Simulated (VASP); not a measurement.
# Ti3W2 (R-3m) in VASP: single point with PBE

Aim: the single point of Ti3W2 with PBE.

All numbers are computed with VASP 6.6.1; they aren't measurements. Logs are shortened: lines on timing, memory, paths and dates and some standing lists are left out, and cuts for length are marked.

## 1. The cell of the first run

It takes space group R-3m (No. 166, trigonal). The conventional cell has a = 3.171 Å, b = 3.171 Å, c = 23.064 Å, α = 90.00°, β = 90.00°, γ = 120.00°. Within 3.2 Å of Ti (site symmetry 3m) lie 3 W at 2.27 Å and 12 Ti at 3.09 to 3.18 Å. Within 2.9 Å of Ti (site symmetry -3m) lie 6 W at 2.22 Å. Within 2.9 Å of W (site symmetry 3m) lie 6 Ti at 2.22 to 2.27 Å.

The cell was generated, and may not be a known phase.

## 2. Single point, PBE

INCAR reads:

```
PREC = Accurate
ENCUT = 520
EDIFF = 1E-6
ISMEAR = 0
SIGMA = 0.1
LREAL = False
LASPH = True
NELM = 100
ALGO = Normal
ISIF = 2
LWAVE = False
LCHARG = False
GGA = PE
NBANDS = 40
```

KPOINTS reads:

```
Automatic mesh
0
Gamma
  6 6 6
```

POSCAR reads:

```
Ti3W2
1.0
    1.5856696200      0.9154867800      7.6881449800
   -1.5856696200      0.9154867800      7.6881449800
    0.0000000000     -1.8309735600      7.6881449800
Ti W
3 2
Direct
    0.7794186500      0.7794186500      0.7794186500
    0.2205813500      0.2205813500      0.2205813500
    0.0000000000      0.0000000000      0.0000000000
    0.6119155300      0.6119155300      0.6119155300
    0.3880844700      0.3880844700      0.3880844700
```

Potentials or basis: VASP PAW PBE potentials, release 64 (Ti_sv, W_sv).

Launch:

```sh
$ cat potpaw_PBE.64/Ti_sv/POTCAR potpaw_PBE.64/W_sv/POTCAR > POTCAR
$ mpirun -np 1 vasp_std > vasp.out
```

OUTCAR:

```text
PREC = Accurate
   ENCUT = 520
   EDIFF = 1E-6
   ISMEAR = 0
   LREAL = False
   LASPH = True
   NELM = 100
   ISIF = 2
   GGA = PE

 ion  position               nearest neighbor table
   1  0.779  0.779  0.779-   5 2.27   5 2.27   5 2.27
   2  0.221  0.221  0.221-   4 2.27   4 2.27   4 2.27
   3  0.000  0.000  0.000-   4 2.22   5 2.22   4 2.22   4 2.22   5 2.22   5 2.22
   4  0.612  0.612  0.612-   3 2.22   3 2.22   3 2.22   2 2.27   2 2.27   2 2.27   5 3.12   5 3.12
                             5 3.12
   5  0.388  0.388  0.388-   3 2.22   3 2.22   3 2.22   1 2.27   1 2.27   1 2.27   4 3.12   4 3.12
                             4 3.12

  LATTYP: Found a trigonal (rhomboedric) cell.
 ALAT       =     7.9031662909
 COS(alpha) =     0.9194893811

  Lattice vectors:

 A1 = (   1.5856696200,   0.9154867800,   7.6881449800)
 A2 = (  -1.5856696200,   0.9154867800,   7.6881449800)
 A3 = (   0.0000000000,  -1.8309735600,   7.6881449800)

Analysis of symmetry for initial positions (statically):
=====================================================================
 Subroutine PRICEL returns:
 Original cell was already a primitive cell.

 Routine SETGRP: Setting up the symmetry group for a
 trigonal (rhombohedral) supercell.

 Subroutine GETGRP returns: Found 12 space group operations
 (whereof 12 operations were pure point group operations)
 out of a pool of 12 trial point group operations.

The static configuration has the point symmetry D_3d.

Analysis of symmetry for dynamics (positions and initial velocities):
=====================================================================
 Subroutine PRICEL returns:
 Original cell was already a primitive cell.

 Routine SETGRP: Setting up the symmetry group for a
 trigonal (rhombohedral) supercell.

 Subroutine GETGRP returns: Found 12 space group operations
 (whereof 12 operations were pure point group operations)
 out of a pool of 12 trial point group operations.

The dynamic configuration has the point symmetry D_3d.

 Subroutine INISYM returns: Found 12 space group operations
 (whereof 12 operations are pure point group operations),
 and found     1 'primitive' translations

----------------------------------------------------------------------------------------

                                     Primitive cell

  volume of cell :      66.9634

  direct lattice vectors                    reciprocal lattice vectors
     1.585669620  0.915486780  7.688144980     0.315324197  0.182052511  0.043356796
    -1.585669620  0.915486780  7.688144980    -0.315324197  0.182052511  0.043356796
     0.000000000 -1.830973560  7.688144980     0.000000000 -0.364105021  0.043356796

  length of vectors
     7.903166291  7.903166291  7.903166290     0.366677348  0.366677348  0.366677349

  position of ions in fractional coordinates (direct lattice)
     0.779418650  0.779418650  0.779418650
     0.220581350  0.220581350  0.220581350
     0.000000000  0.000000000  0.000000000
     0.611915530  0.611915530  0.611915530
     0.388084470  0.388084470  0.388084470

  ion indices of the primitive-cell ions
   primitive index   ion index
                 1           1
                 2           2
                 3           3
                 4           4
                 5           5

----------------------------------------------------------------------------------------

 KPOINTS: Automatic mesh

Automatic generation of k-mesh.
 Grid dimensions read from file:
 generate k-points for:    6    6    6

 Generating k-lattice:

  Cartesian coordinates                     Fractional coordinates (reciprocal lattice)
     0.052554033  0.030342085  0.007226133     0.166666667  0.000000000  0.000000000
    -0.052554033  0.030342085  0.007226133     0.000000000  0.166666667  0.000000000
     0.000000000 -0.060684170  0.007226133     0.000000000  0.000000000  0.166666667

  Length of vectors
     0.061112891  0.061112891  0.061112891

  Shift w.r.t. Gamma in fractional coordinates (k-lattice)
     0.000000000  0.000000000  0.000000000

 Subroutine IBZKPT returns following result:
 ===========================================

 Found     32 irreducible k-points:

 Following reciprocal coordinates:
            Coordinates               Weight
  0.000000  0.000000  0.000000      1.000000
  0.166667  0.000000  0.000000      6.000000
  0.333333 -0.000000 -0.000000      6.000000
  0.500000  0.000000  0.000000      3.000000
  0.166667  0.166667  0.000000      6.000000
  0.333333  0.166667  0.000000     12.000000
[... 16 lines left out ...]
  0.500000  0.500000  0.166667      6.000000
 -0.333333  0.500000  0.166667     12.000000
 [... further k-points ...]
   k-points           NKPTS =     32   k-points in BZ     NKDIM =     32   number of bands    NBANDS=     40
   number of dos      NEDOS =    301   number of ions     NIONS =      5
   total plane-waves  NPLWV = 216000
   dimension x,y,z NGX =    60 NGY =   60 NGZ =   60
   dimension x,y,z NGXF=   120 NGYF=  120 NGZF=  120
   ions per type =               3   2
   NGX,Y,Z   is equivalent  to a cutoff of  12.62, 12.62, 12.62 a.u.
   NGXF,Y,Z  is equivalent  to a cutoff of  25.24, 25.24, 25.24 a.u.
 SYSTEM =  unknown system
   PREC   = accura    normal or accurate (medium, high low for compatibility)
   ISTART =      0    job   : 0-new  1-cont  2-samecut
   ICHARG =      2    charge: 1-file 2-atom 10-const
   ISPIN  =      1    spin polarized calculation?
   LNONCOLLINEAR =      F non collinear calculations
   LSORBIT =      F    spin-orbit coupling
   LASPH  =      T    aspherical Exc in radial PAW
   ENCUT  =  520.0 eV  38.22 Ry    6.18 a.u.  14.69 14.69 14.69*2*pi/ulx,y,z
   NELM   =    100;   NELMIN=  2; NELMDL= -5     # of ELM steps
   EDIFF  = 0.1E-05   stopping-criterion for ELM
   LREAL  =      F    real-space projection
   EDIFFG = 0.1E-04   stopping-criterion for IOM
   NSW    =      0    number of steps for IOM
   IBRION =     -1    ionic relax: 0-MD 1-quasi-New 2-CG
   NFREE  =      0    steps in history (QN), initial steepest desc. (CG)
   ISIF   =      2    stress and relaxation
   ISYM   =      2    0-nonsym 1-usesym 2-fastsym
   POTIM  = 0.5000    time-step for ionic-motion
   TEBEG  =    0.0;   TEEND  =   0.0 temperature during run
   PSTRESS=    0.0 pullay stress
   NELECT =      64.0000    total number of electrons
   NUPDOWN=      -1.0000    fix difference up-down
   EMIN   =  10.00;   EMAX   =-10.00  energy-range for DOS
   EFERMI =   0.00;   METHOD = LEGACY
   ISMEAR =     0;   SIGMA  =   0.10  broadening in eV -4-tet -1-fermi 0-gaus
   EFERMI_NEDOS =   21; number of points for ismear=-14 and -15
   IALGO  =     38    algorithm
   IMIX   =      4    mixing-type and parameters
     AMIX     =   0.40;   BMIX     =  1.00
     AMIX_MAG =   1.60;   BMIX_MAG =  1.00
  volume/ion in A,a.u.               =      13.39        90.38
  Fermi-wavevector in a.u.,A,eV,Ry     =   1.612584  3.047341 35.380950  2.600426
  Thomas-Fermi vector in A             =   2.707790
   LORBIT       =      0    0 simple, 1 ext, 2 COOP (PROOUT), +10 PAW based schemes
   GGA     = PE    functional components
   LHFCALC =     F    Hartree Fock is set to
   AEXX    =    0.0000 exact exchange contribution
   IVDW    =     0    specifies the selected vdW correction
   LEPSILON=     F    determine dielectric tensor
   LRPA    =     F    only Hartree local field effects (RPA)
 non-spin polarized calculation
 Gauss-broadening in eV      SIGMA  =   0.10
  energy-cutoff  :      520.00
  volume of cell :       66.96
 maximum number of plane-waves:      1817
   NGX = 29   NGY = 29   NGZ = 29

 number of electron      63.9999999 magnetization

 Free energy of the ion-electron system (eV)
  ---------------------------------------------------
  ext. energy  EPLUGINS =         0.00000000
  ---------------------------------------------------
  free energy    TOTEN  =       -36.38565643 eV

  energy without entropy =      -36.35942380  energy(sigma->0) =      -36.37254011

 E-fermi :  12.0011     XC(G=0): -13.2397

 val. band max:       11.9731535231   @ k =  -0.3333   0.5000   0.1667
 cond. band min:      12.0063240346   @ k =   0.5000   0.3333   0.1667
 fundamental gap:      0.0331705115
 Fermi energy:        12.0010958295

 k-point     1 :       0.0000    0.0000    0.0000
  band No.  band energies     occupation
      1     -61.0156      2.00000
      2     -60.9859      2.00000
      3     -44.1920      2.00000
      4     -44.1610      2.00000
      5     -43.9353      2.00000
      6     -25.7006      2.00000
[... 32 lines left out ...]
     39      15.9082      0.00000
     40      15.9082      0.00000

 k-point     2 :       0.1667    0.0000    0.0000
  band No.  band energies     occupation
      1     -61.0060      2.00000
      2     -60.9800      2.00000
      3     -44.1846      2.00000
      4     -44.1589      2.00000
      5     -43.9395      2.00000
      6     -25.9089      2.00000
[... 32 lines left out ...]
     39      15.7726      0.00000
     40      15.9372      0.00000

 k-point     3 :       0.3333   -0.0000   -0.0000
  band No.  band energies     occupation
      1     -60.9858      2.00000
      2     -60.9693      2.00000
      3     -44.1720      2.00000
      4     -44.1557      2.00000
      5     -43.9448      2.00000
      6     -26.2538      2.00000
[... 32 lines left out ...]
     39      14.9992      0.00000
     40      15.7740      0.00000

 k-point     4 :       0.5000    0.0000    0.0000
  band No.  band energies     occupation
      1     -60.9743      2.00000
      2     -60.9653      2.00000
      3     -44.1667      2.00000
      4     -44.1549      2.00000
      5     -43.9458      2.00000
      6     -26.4136      2.00000
[... 32 lines left out ...]
     39      14.4425      0.00000
     40      14.5344      0.00000
[... 772 lines left out ...]
     39      14.7699      0.00000
     40      15.3093      0.00000

 k-point    23 :       0.5000    0.5000    0.1667
  band No.  band energies     occupation
      1     -60.9858      2.00000
      2     -60.9693      2.00000
      3     -44.1721      2.00000
      4     -44.1556      2.00000
      5     -43.9448      2.00000
      6     -26.2545      2.00000
[... 32 lines left out ...]
     39      15.6113      0.00000
     40      15.6378      0.00000

 k-point    24 :      -0.3333    0.5000    0.1667
  band No.  band energies     occupation
      1     -60.9744      2.00000
      2     -60.9652      2.00000
      3     -44.1644      2.00000
      4     -44.1554      2.00000
      5     -43.9474      2.00000
      6     -26.3192      2.00000
[... 32 lines left out ...]
     39      14.9189      0.00000
     40      15.3121      0.00000

 [... further k-points ...]

------------------------ aborting loop because EDIFF is reached ----------------------------------------

  FORCE on cell =-STRESS in cart. coord.  units (eV):
  Direction    XX          YY          ZZ          XY          YZ          ZX
  --------------------------------------------------------------------------------------
  -------------------------------------------------------------------------------------
  Total       42.4509691     42.4509689     47.8203607      0.0000000      0.0000000      0.0000000
  in kB     1015.6886369   1015.6886325   1144.1575534      0.0000000      0.0000000      0.0000000
  external PRESSURE =    1058.5116076 kB  Pullay stress =       0.0000000 kB

 VOLUME and BASIS-vectors are now :
 -----------------------------------------------------------------------------
  energy-cutoff  :      520.00
  volume of cell :       66.96
      direct lattice vectors                 reciprocal lattice vectors
     1.585669620  0.915486780  7.688144980     0.315324197  0.182052511  0.043356796
    -1.585669620  0.915486780  7.688144980    -0.315324197  0.182052511  0.043356796
     0.000000000 -1.830973560  7.688144980     0.000000000 -0.364105021  0.043356796

 POSITION                                       TOTAL-FORCE (eV/Angst)
 -----------------------------------------------------------------------------------
      0.00000      0.00000     17.97685         0.000000      0.000000      8.237225
      0.00000      0.00000      5.08758         0.000000     -0.000000     -8.237225
      0.00000      0.00000      0.00000         0.000000      0.000000     -0.000000
      0.00000      0.00000     14.11349         0.000000      0.000000     -2.052943
      0.00000      0.00000      8.95095         0.000000      0.000000      2.052943
 -----------------------------------------------------------------------------------
    total drift:                                0.000000      0.000000      0.000000

  FREE ENERGIE OF THE ION-ELECTRON SYSTEM (eV)
  ---------------------------------------------------
  free  energy   TOTEN  =       -36.3856564266 eV

  energy  without entropy=      -36.3594237984  energy(sigma->0) =      -36.37254011
```

It took 5.5 min on 1 thread of Intel Xeon 6975P-C (Granite Rapids), shared host; peak memory 0.48 GiB.

Results:

- Free energy: -36.3857 eV
- Pressure: 105.9 GPa
- Largest force: 8.237 eV/Å
- Band gap on the k mesh: zero (bands 32 and 33 overlap by 1.87 eV)

Forces in eV/Å, atoms in the order of the input:
```
Ti   0.000  0.000  8.237
Ti   0.000  0.000 -8.237
Ti   0.000  0.000  0.000
W    0.000  0.000 -2.053
W    0.000  0.000  2.053
```

Caveat: the k points lie up to 0.38 Å⁻¹ apart, too coarse for converged energies and pressures of a metal; spin-orbit coupling is left out, which moves the levels of the heavy elements; forces of over 1 eV/Å act on the atoms, so gaps and moduli don't describe the material at rest.

The gap in the log of VASP goes by the Fermi energy; the results here count the filled bands.